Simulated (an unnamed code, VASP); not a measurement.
**Two plane-wave programs on TaN**

The input INCAR:

```
  ALGO = Normal
  EDIFF = 1E-7
  ENCUT = 520
  GGA = PS
  ISIF = 2
  ISMEAR = 0
  LASPH = T
  LCHARG = F
  LREAL = F
  LWAVE = F
  NBANDS = 15
  NELM = 100
  PREC = Accurate
  SIGMA = 0.15
```

Contents of KPOINTS:

```
k-points
0
Gamma
  18 18 16
```

Contents of POSCAR:

```
TaN
1.0
    2.9379988584      0.0000000000      0.0000000000
   -1.4689994292      2.5443816477      0.0000000000
    0.0000000000      0.0000000000      2.8830000000
Ta N
1 1
Direct
    0.2449032033      0.4898064066      0.4219562955
    0.0000000000      0.0000000000      0.0000000000
```

Input for the unnamed code:

```yaml
crystal:
  lattice:
    - [2.9379988584, 0.0, 0.0]
    - [-1.4689994292, 2.5443816477, 0.0]
    - [0.0, 0.0, 2.883]
  atoms:
    - { symbol: Ta, position: [0.2449032033, 0.4898064066, 0.4219562955] }
    - { symbol: "N", position: [0.0, 0.0, 0.0] }
basis:
  ecutwfc: 420
kpoints:
  mp_grid: { grid: [18, 18, 16] }
hamiltonian:
  xc: pbesol
scf:
  occupations: { method: gaussian, width: 0.15 }
output:
  forces: true
  stress: true
  eigenvalues: true
```

Alike in both runs: task single point; functional PBEsol; k mesh 18 × 18 × 16; occupations gaussian, width 0.15 eV; no spin polarisation.

```csv
,VASP,unnamed code
version,VASP 6.6.1,unnamed code
potentials or method,"VASP PAW PBE potentials, release 64 (Ta_pv, N)","scalar-relativistic, plane waves, PAW"
plane-wave cutoff (eV),520,420
valence electrons in the cell,16,18
```

```csv
,VASP,unnamed code,unnamed code less VASP
gap on the k mesh at the Fermi level (eV),none,none,-
rms of the force components (eV/Å),6.293,6.147,-0.1465
```

VASP's potentials were made for PBE, not for PBEsol. Atom by atom the forces differ by 0.147 eV/Å (rms over components). A gap of «none» marks a metal or a gap that the smearing closes. VASP's potentials hold 16 valence electrons a cell and the unnamed code's 18, so a difference there can come from the potentials and not from the codes.

Neither program's run includes spin-orbit coupling.

Time and hardware:

|  | unnamed code | VASP |
| --- | --- | --- |
| wall time | 30 s | not given |
| run on | 1 thread | 1 core |
| processor | Intel Xeon Platinum 8259CL (Skylake/Cascade Lake) | Intel Xeon 8259CL |
| launch command | `dft run input.yaml --threads 1 --pin off --max-ram 2560MiB --backend cpu --events-out ev --progress --plain --runs-dir out` | `mpirun -np 1 vasp_std > vasp.out` |

Each time is that of a single run on a host shared with other jobs, which can slow it. A time includes anything else that the run computed. The unnamed code was a development build. These times show the scale of the cost.
